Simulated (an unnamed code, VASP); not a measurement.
## LaAl2N3 in VASP and in the unnamed code

POSCAR

```
LaAl2N3
1.0
   -1.7257643603      1.7257643603      6.4322783271
    1.7257643603     -1.7257643603      6.4322783271
    1.7257643603      1.7257643603     -6.4322783271
La N Al
1 3 2
Direct
    0.0000000000      0.0000000000      0.0000000000
    0.8162460486      0.8162460486      0.0000000000
    0.1837539514      0.1837539514      0.0000000000
    0.5000000000      0.5000000000      0.0000000000
    0.3275977171      0.3275977171      0.0000000000
    0.6724022829      0.6724022829      0.0000000000
```

File INCAR.step1:

```
SYSTEM = LaAl2N3
PREC = Accurate
ENCUT = 520
ISMEAR = -1
SIGMA = 0.02
LREAL = .False.
LASPH = .True.
NELM = 80
NBANDS = 25
GGA = PE
ALGO = Normal
EDIFF = 1E-4
LWAVE = .True.
LCHARG = .False.
```

INCAR.step2

```
SYSTEM = LaAl2N3
PREC = Accurate
ENCUT = 520
EDIFF = 1E-6
ISMEAR = -1
SIGMA = 0.02
LREAL = .False.
LASPH = .True.
NELM = 80
ALGO = Normal
ISIF = 2
LWAVE = .False.
LCHARG = .False.
METAGGA = R2SCAN
LMIXTAU = .True.
NBANDS = 25
ISTART = 1
```

Contents of KPOINTS:

```
regular mesh
0
Gamma
  8 8 8
  0 0 0
```

Input for the unnamed code:

```yaml
crystal:
  lattice:
    - [-1.7257643603, 1.7257643603, 6.4322783271]
    - [1.7257643603, -1.7257643603, 6.4322783271]
    - [1.7257643603, 1.7257643603, -6.4322783271]
  atoms:
    - { symbol: La, position: [0.0, 0.0, 0.0] }
    - { symbol: "N", position: [0.8162460486, 0.8162460486, 0.0] }
    - { symbol: Al, position: [0.3275977171, 0.3275977171, 0.0] }
    - { symbol: "N", position: [0.1837539514, 0.1837539514, 0.0] }
    - { symbol: Al, position: [0.6724022829, 0.6724022829, 0.0] }
    - { symbol: "N", position: [0.5, 0.5, 0.0] }
kpoints:
  mp_grid: { grid: [8, 8, 8] }
hamiltonian:
  xc: r2scan
scf:
  occupations: { method: fermi_dirac, width: 0.02 }
  n_extra_bands: 5
output:
  forces: true
  stress: true
  eigenvalues: true
```

Alike in both runs: task single point; functional r2SCAN; k mesh 8 × 8 × 8; occupations fermi-dirac, width 0.02 eV; no spin polarisation.

|  | VASP | unnamed code |
| --- | --- | --- |
| version | VASP 6.6.1 | unnamed code |
| potentials or method | VASP PAW PBE potentials, release 64 (La, N, Al) | plane waves, PAW |
| plane-wave cutoff (eV) | 520 | 500 |
| valence electrons in the cell | 32 | 32 |

The unnamed code gave:

| Quantity | Value |
| --- | --- |
| pressure (GPa) | 0.0 |
| rms of the force components (eV/Å) | 0.000 |

What did VASP give for the same quantities?

Pressure (GPa): -0.5; rms of the force components (eV/Å): 0.022.

VASP's potentials were made for PBE, not for r2SCAN.

Neither program's run includes spin-orbit coupling.

Run times:

|  | VASP | unnamed code |
| --- | --- | --- |
| wall time | not given | 6.4 s |
| run on | 1 core | 2 threads |
| processor | AMD EPYC 9R45 (Zen 5) | Arm Neoverse V2 |
| launch command | `mpirun -np 1 vasp_std > vasp.out` | `dft run input.yaml --threads 2 --pin off --max-ram 3686MiB --backend cpu --events-out ev --progress --plain --runs-dir out` |

Each run was timed once on a host shared with other jobs, which can slow it. A run may also have computed things that aren't shown. The unnamed code was a development build. These times show the scale of the cost.
